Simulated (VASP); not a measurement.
**Bi2Te3: single point with RPBE**

The system is Bi2Te3.

```
Bi Te
1.0
     2.19300    1.26613   10.16567
    -2.19300    1.26613   10.16567
     0.00000   -2.53226   10.16567
Bi Te
2 3
Direct
  0.39976 0.39976 0.39976
  0.60024 0.60024 0.60024
  0.00000 0.00000 0.00000
  0.20996 0.20996 0.20996
  0.79004 0.79004 0.79004
```

* Program: VASP 6.6.1
* Task: single point
* Functional: RPBE
* Potentials or basis: VASP PAW PBE potentials, release 64 (Bi_d, Te)
* Cutoff: 500 eV
* k mesh: 4 × 4 × 4, shifted
* Occupations: gaussian, width 0.01 eV
* Spin: no spin polarisation
* Dipole correction: no
* Further INCAR settings: ALGO = Normal; EDIFF = 1e-06; NBANDS = 32

The pressure is 3.4 GPa. The largest force is 0.008 eV/Å and the band gap on the k mesh is 0.53 eV.

Forces in eV/Å, atoms in the order of the input:
```
Bi   0.000  0.000 -0.003
Bi   0.000  0.000  0.003
Te   0.000  0.000  0.000
Te   0.000  0.000 -0.008
Te   0.000  0.000  0.008
```

Stress tensor (GPa, compression positive):
```
3.40 0.00 0.00
0.00 3.40 0.00
0.00 0.00 3.28
```

Levels at points of the mesh, in eV from the valence-band top:
| k point | band 20 | band 21 | band 22 | band 23 | band 24 | band 25 | band 26 | band 27 | band 28 | band 29 |
| --- | --- | --- | --- | --- | --- | --- | --- | --- | --- | --- |
| (0.12, 0.12, 0.12) | -1.56 | -1.56 | -0.83 | -0.83 | 0.00 | 0.53 | 0.82 | 0.82 | 2.04 | 2.17 |

It took 4.4 min on 1 thread of Intel Xeon 8481C, on a shared host, peak memory 0.89 GiB.

Caveat: the cell stands under pressure; the PAW data sets were made with another functional, which shifts forces and pressure a little; spin-orbit coupling is left out, which moves the levels of the heavy elements; a shifted mesh leaves out Γ, where band edges can lie. A k mesh can miss the band edges.
